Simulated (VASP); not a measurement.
# C in VASP: notebook

C is run at these levels: LDA; tasks: single point.

All numbers are computed with VASP 6.6.1; they aren't measurements. Logs are shortened: lines on timing, memory, paths and dates and some standing lists are left out, and cuts for length are marked.

### Step 1. The cell of the first run

The cell holds a slab with vacuum, 2 atoms: a = 2.577 Å, b = 2.577 Å, c = 28.000 Å, α = 90.00°, β = 90.00°, γ = 120.00°.

### Step 2. Single point, LDA

Contents of INCAR:

```
PREC = Accurate
ENCUT = 520
EDIFF = 1E-6
ISMEAR = 0
SIGMA = 0.1
LREAL = F
LASPH = T
NELM = 120
ALGO = Normal
ISIF = 2
LWAVE = F
LCHARG = F
LDIPOL = T
IDIPOL = 3
DIPOL = 0.5 0.5 0.500
GGA = CA
NBANDS = 11
GGA_COMPAT = F
NELMDL = -8
```

Contents of KPOINTS:

```
regular mesh
0
Gamma
  21 21 1
```

Contents of POSCAR:

```
C
1.0
    2.5770000000      0.0000000000      0.0000000000
   -1.2885000000      2.2317474656      0.0000000000
    0.0000000000      0.0000000000     28.0000000000
C
2
Direct
    0.3333333333      0.6666666667      0.5127500000
    0.6666666667      0.3333333333      0.4872500000
```

Potentials or basis: VASP PAW LDA potentials, release 64 (C).

Command:

```bash
$ cat potpaw_LDA.64/C/POTCAR > POTCAR
$ mpirun -np 1 vasp_std > vasp.out
```

OUTCAR:

```text
PREC = Accurate
   ENCUT = 520
   EDIFF = 1E-6
   ISMEAR = 0
   LREAL = F
   LASPH = T
   NELM = 120
   ISIF = 2
   GGA = CA
   NELMDL = -8

 ion  position               nearest neighbor table
   1  0.333  0.667  0.513-   2 1.65   2 1.65   2 1.65
   2  0.667  0.333  0.487-   1 1.65   1 1.65   1 1.65

  LATTYP: Found a hexagonal cell.
 ALAT       =     2.5770000000
 C/A-ratio  =    10.8653473031

  Lattice vectors:

 A1 = (   2.5770000000,   0.0000000000,   0.0000000000)
 A2 = (  -1.2885000000,   2.2317474656,   0.0000000000)
 A3 = (   0.0000000000,   0.0000000000,  28.0000000000)

Analysis of symmetry for initial positions (statically):
=====================================================================
 Subroutine PRICEL returns:
 Original cell was already a primitive cell.

 Routine SETGRP: Setting up the symmetry group for a
 hexagonal supercell.

 Subroutine GETGRP returns: Found 12 space group operations
 (whereof 12 operations were pure point group operations)
 out of a pool of 24 trial point group operations.

The static configuration has the point symmetry D_3d.

Analysis of symmetry for dynamics (positions and initial velocities):
=====================================================================
 Subroutine PRICEL returns:
 Original cell was already a primitive cell.

 Routine SETGRP: Setting up the symmetry group for a
 hexagonal supercell.

 Subroutine GETGRP returns: Found 12 space group operations
 (whereof 12 operations were pure point group operations)
 out of a pool of 24 trial point group operations.

The dynamic configuration has the point symmetry D_3d.

 Subroutine INISYM returns: Found 12 space group operations
 (whereof 12 operations are pure point group operations),
 and found     1 'primitive' translations

----------------------------------------------------------------------------------------

                                     Primitive cell

  volume of cell :     161.0340

  direct lattice vectors                    reciprocal lattice vectors
     2.577000000  0.000000000  0.000000000     0.388048118  0.224039685  0.000000000
    -1.288500000  2.231747466  0.000000000     0.000000000  0.448079371  0.000000000
     0.000000000  0.000000000 28.000000000     0.000000000  0.000000000  0.035714286

  length of vectors
     2.577000000  2.577000000 28.000000000     0.448079371  0.448079371  0.035714286

  position of ions in fractional coordinates (direct lattice)
     0.333333333  0.666666667  0.512750000
     0.666666667  0.333333333  0.487250000

  ion indices of the primitive-cell ions
   primitive index   ion index
                 1           1
                 2           2

----------------------------------------------------------------------------------------

 KPOINTS: regular mesh

Automatic generation of k-mesh.
 Grid dimensions read from file:
 generate k-points for:   21   21    1

 Generating k-lattice:

  Cartesian coordinates                     Fractional coordinates (reciprocal lattice)
     0.018478482  0.010668556  0.000000000     0.047619048 -0.000000000  0.000000000
     0.000000000  0.021337113  0.000000000     0.000000000  0.047619048  0.000000000
     0.000000000  0.000000000  0.035714286     0.000000000  0.000000000  1.000000000

  Length of vectors
     0.021337113  0.021337113  0.035714286

  Shift w.r.t. Gamma in fractional coordinates (k-lattice)
     0.000000000  0.000000000  0.000000000

 Subroutine IBZKPT returns following result:
 ===========================================

 Found     48 irreducible k-points:

 Following reciprocal coordinates:
            Coordinates               Weight
  0.000000  0.000000  0.000000      1.000000
  0.047619 -0.000000  0.000000      6.000000
  0.095238  0.000000  0.000000      6.000000
  0.142857 -0.000000  0.000000      6.000000
  0.190476  0.000000  0.000000      6.000000
  0.238095 -0.000000  0.000000      6.000000
[... 16 lines left out ...]
  0.142857  0.095238  0.000000     12.000000
  0.190476  0.095238  0.000000     12.000000
 [... further k-points ...]
   k-points           NKPTS =     48   k-points in BZ     NKDIM =     48   number of bands    NBANDS=     11
   number of dos      NEDOS =    301   number of ions     NIONS =      2
   total plane-waves  NPLWV =  84000
   dimension x,y,z NGX =    20 NGY =   20 NGZ =  210
   dimension x,y,z NGXF=    40 NGYF=   40 NGZF=  420
   ions per type =               2
   NGX,Y,Z   is equivalent  to a cutoff of  12.90, 12.90, 12.47 a.u.
   NGXF,Y,Z  is equivalent  to a cutoff of  25.80, 25.80, 24.94 a.u.
 SYSTEM =  unknown system
   PREC   = accura    normal or accurate (medium, high low for compatibility)
   ISTART =      0    job   : 0-new  1-cont  2-samecut
   ICHARG =      2    charge: 1-file 2-atom 10-const
   ISPIN  =      1    spin polarized calculation?
   LNONCOLLINEAR =      F non collinear calculations
   LSORBIT =      F    spin-orbit coupling
   LASPH  =      T    aspherical Exc in radial PAW
   ENCUT  =  520.0 eV  38.22 Ry    6.18 a.u.   4.79  4.79 52.06*2*pi/ulx,y,z
   NELM   =    120;   NELMIN=  2; NELMDL= -8     # of ELM steps
   EDIFF  = 0.1E-05   stopping-criterion for ELM
   LREAL  =      F    real-space projection
   EDIFFG = 0.1E-04   stopping-criterion for IOM
   NSW    =      0    number of steps for IOM
   IBRION =     -1    ionic relax: 0-MD 1-quasi-New 2-CG
   NFREE  =      0    steps in history (QN), initial steepest desc. (CG)
   ISIF   =      2    stress and relaxation
   ISYM   =      2    0-nonsym 1-usesym 2-fastsym
   POTIM  = 0.5000    time-step for ionic-motion
   TEBEG  =    0.0;   TEEND  =   0.0 temperature during run
   PSTRESS=    0.0 pullay stress
   NELECT =       8.0000    total number of electrons
   NUPDOWN=      -1.0000    fix difference up-down
   EMIN   =  10.00;   EMAX   =-10.00  energy-range for DOS
   EFERMI =   0.00;   METHOD = LEGACY
   ISMEAR =     0;   SIGMA  =   0.10  broadening in eV -4-tet -1-fermi 0-gaus
   EFERMI_NEDOS =   21; number of points for ismear=-14 and -15
   IALGO  =     38    algorithm
   IMIX   =      4    mixing-type and parameters
     AMIX     =   0.40;   BMIX     =  1.00
     AMIX_MAG =   1.60;   BMIX_MAG =  1.00
  volume/ion in A,a.u.               =      80.52       543.36
  Fermi-wavevector in a.u.,A,eV,Ry     =   0.601819  1.137272  4.927836  0.362186
  Thomas-Fermi vector in A             =   1.654195
   LORBIT       =      0    0 simple, 1 ext, 2 COOP (PROOUT), +10 PAW based schemes
   GGA     = CA    functional components
   LHFCALC =     F    Hartree Fock is set to
   AEXX    =    0.0000 exact exchange contribution
   IVDW    =     0    specifies the selected vdW correction
   LEPSILON=     F    determine dielectric tensor
   LRPA    =     F    only Hartree local field effects (RPA)
 non-spin polarized calculation
 Gauss-broadening in eV      SIGMA  =   0.10
  energy-cutoff  :      520.00
  volume of cell :      161.03
 maximum number of plane-waves:      4376
 NGX is ok and might be reduce to    20

 number of electron       8.0000000 magnetization

 dipolmoment           0.000000      0.000000     -0.000000 electrons x Angstroem

 Free energy of the ion-electron system (eV)
  ---------------------------------------------------
  ext. energy  EPLUGINS =         0.00000000
  ---------------------------------------------------
  free energy    TOTEN  =       -15.56280198 eV

  energy without entropy =      -15.55849569  energy(sigma->0) =      -15.56064883

 E-fermi :  -4.2243     XC(G=0):  -1.6747

 val. band max:       -4.2407047232   @ k =   0.0476   0.0476   0.0000
 cond. band min:      -4.1961259416   @ k =   0.3810   0.2381   0.0000
 fundamental gap:      0.0445787816
 Fermi energy:        -4.2242742793

 k-point     1 :       0.0000    0.0000    0.0000
  band No.  band energies     occupation
      1     -20.8000      2.00000
      2     -10.4923      2.00000
      3      -3.9284      0.00003
      4      -3.9284      0.00003
      5      -3.3841      0.00000
      6       0.8520      0.00000
      7       1.0154      0.00000
      8       1.3403      0.00000
      9       1.4769      0.00000
     10       2.1928      0.00000
     11       2.5082      0.00000

 k-point     2 :       0.0476   -0.0000    0.0000
  band No.  band energies     occupation
      1     -20.7478      2.00000
      2     -10.4398      2.00000
      3      -4.1875      0.60290
      4      -4.0313      0.00635
      5      -3.3480      0.00000
      6       0.9191      0.00000
      7       1.0822      0.00000
      8       1.4028      0.00000
      9       1.5448      0.00000
     10       2.2501      0.00000
     11       2.5758      0.00000

 k-point     3 :       0.0952    0.0000    0.0000
  band No.  band energies     occupation
      1     -20.5911      2.00000
      2     -10.2828      2.00000
      3      -4.8931      2.00000
      4      -4.3112      1.78088
      5      -3.2442      0.00000
      6       1.1204      0.00000
      7       1.2818      0.00000
      8       1.5871      0.00000
      9       1.7484      0.00000
     10       2.4112      0.00000
     11       2.7782      0.00000
[... 267 lines left out ...]
 k-point    23 :       0.1429    0.0952    0.0000
  band No.  band energies     occupation
      1     -19.8125      2.00000
      2      -9.5119      2.00000
      3      -7.2815      2.00000
      4      -5.6816      2.00000
      5      -2.8458      0.00000
      6       2.1192      0.00000
      7       2.1718      0.00000
      8       2.4348      0.00000
      9       2.7640      0.00000
     10       3.0143      0.00000
     11       3.6270      0.00000

 k-point    24 :       0.1905    0.0952    0.0000
  band No.  band energies     occupation
      1     -19.3496      2.00000
      2      -9.0631      2.00000
      3      -8.4149      2.00000
      4      -6.2141      2.00000
      5      -2.7211      0.00000
      6       2.3719      0.00000
      7       2.7192      0.00000
      8       2.9818      0.00000
      9       3.3630      0.00000
     10       3.4086      0.00000
     11       4.0817      0.00000

 [... further k-points ...]

------------------------ aborting loop because EDIFF is reached ----------------------------------------

 vacuum level on the upper side and lower side of the slab       (xc-potential included)        -0.009        -0.009

  FORCE on cell =-STRESS in cart. coord.  units (eV):
  Direction    XX          YY          ZZ          XY          YZ          ZX
  --------------------------------------------------------------------------------------
  -------------------------------------------------------------------------------------
  Total       -3.2701477     -3.2701477     -7.7555764      0.0000000      0.0000000      0.0000000
  in kB      -32.5357218    -32.5357218    -77.1626554      0.0000000      0.0000000      0.0000000
  external PRESSURE =     -47.4113663 kB  Pullay stress =       0.0000000 kB

 VOLUME and BASIS-vectors are now :
 -----------------------------------------------------------------------------
  energy-cutoff  :      520.00
  volume of cell :      161.03
      direct lattice vectors                 reciprocal lattice vectors
     2.577000000  0.000000000  0.000000000     0.388048118  0.224039685  0.000000000
    -1.288500000  2.231747466  0.000000000     0.000000000  0.448079371  0.000000000
     0.000000000  0.000000000 28.000000000     0.000000000  0.000000000  0.035714286

 POSITION                                       TOTAL-FORCE (eV/Angst)
 -----------------------------------------------------------------------------------
     -0.00000      1.48783     14.35700         0.000000     -0.000000    -10.846601
      1.28850      0.74392     13.64300        -0.000000      0.000000     10.846601
 -----------------------------------------------------------------------------------
    total drift:                                0.000000     -0.000000      0.000000

  FREE ENERGIE OF THE ION-ELECTRON SYSTEM (eV)
  ---------------------------------------------------
  free  energy   TOTEN  =       -15.5628019794 eV

  energy  without entropy=      -15.5584956898  energy(sigma->0) =      -15.56064883

 vacuum level on the upper side and lower side of the slab         1.037         1.037
```

Wall time 2.4 min (1 thread of Intel Xeon 8481C, shared host); peak memory 0.25 GiB.

Results:

| Property | Result |
| --- | --- |
| Free energy | -15.5628 eV |
| Largest force | 10.847 eV/Å |
| Band gap on the k mesh | zero (bands 4 and 5 overlap by 0.77 eV) |

Forces in eV/Å, atoms in the order of the input:
```
C     0.000   0.000 -10.847
C     0.000   0.000  10.847
```

(Continued in part 2 of 2.)

The gap in the log of VASP goes by the Fermi energy; the results here count the filled bands.